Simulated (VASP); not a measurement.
Write the native input for VASP 6.6.1 that does the following.

```
Task                   : single point
Functional             : PBE
Potentials or basis    : VASP PAW PBE potentials, release 64 (Si, Br)
Cutoff                 : 500 eV
k mesh                 : 4 × 4 × 2
Occupations            : gaussian, width 0.2 eV
Spin                   : no spin polarisation
Dipole correction      : no
Further INCAR settings : ALGO = Normal; EDIFF = 1e-06; NBANDS = 29
```

The structure of Si3Br lies in POSCAR:

```
Si3Br
1.0
    4.8340198233     -0.0000000026      0.0000000000
   -2.4170099094      4.1863839706      0.0000000000
    0.0000000000      0.0000000000      9.9983917456
Si Br
6 2
Direct
    0.3333333333      0.6666666667      0.5000000000
    0.6666666667      0.3333333333      0.5000000000
    0.0000000000      0.0000000000      0.6164235815
    0.0000000000      0.0000000000      0.3835764185
    0.0000000000      0.0000000000      0.8827737911
    0.0000000000      0.0000000000      0.1172262089
    0.3333333333      0.6666666667      0.0000000000
    0.6666666667      0.3333333333      0.0000000000
```

The cell was generated, and may not be a known phase.

The input as run:

INCAR

```
PREC = Accurate
ENCUT = 500
EDIFF = 1E-6
ISMEAR = 0
SIGMA = 0.2
LREAL = False
LASPH = True
NELM = 120
ALGO = Normal
ISIF = 2
LWAVE = False
LCHARG = False
GGA = PE
NBANDS = 29
GGA_COMPAT = False
```

KPOINTS

```
Automatic mesh
0
Gamma
  4 4 2
```

Potentials or basis: VASP PAW PBE potentials, release 64 (Si, Br).

Command:

```console
$ cat potpaw_PBE.64/Si/POTCAR potpaw_PBE.64/Br/POTCAR > POTCAR
$ mpirun -np 1 vasp_std > vasp.out
```

It gave:

- Pressure: 0.0 GPa
- Largest force: 0.016 eV/Å
- Band gap on the k mesh: zero (bands 19 and 20 overlap by 0.81 eV)

Caveat: the k points lie up to 0.38 Å⁻¹ apart, too coarse for converged energies and pressures of a metal.

Run time: 66 s on 1 thread of Intel Xeon 8481C, on a shared host, peak memory 0.3 GiB.
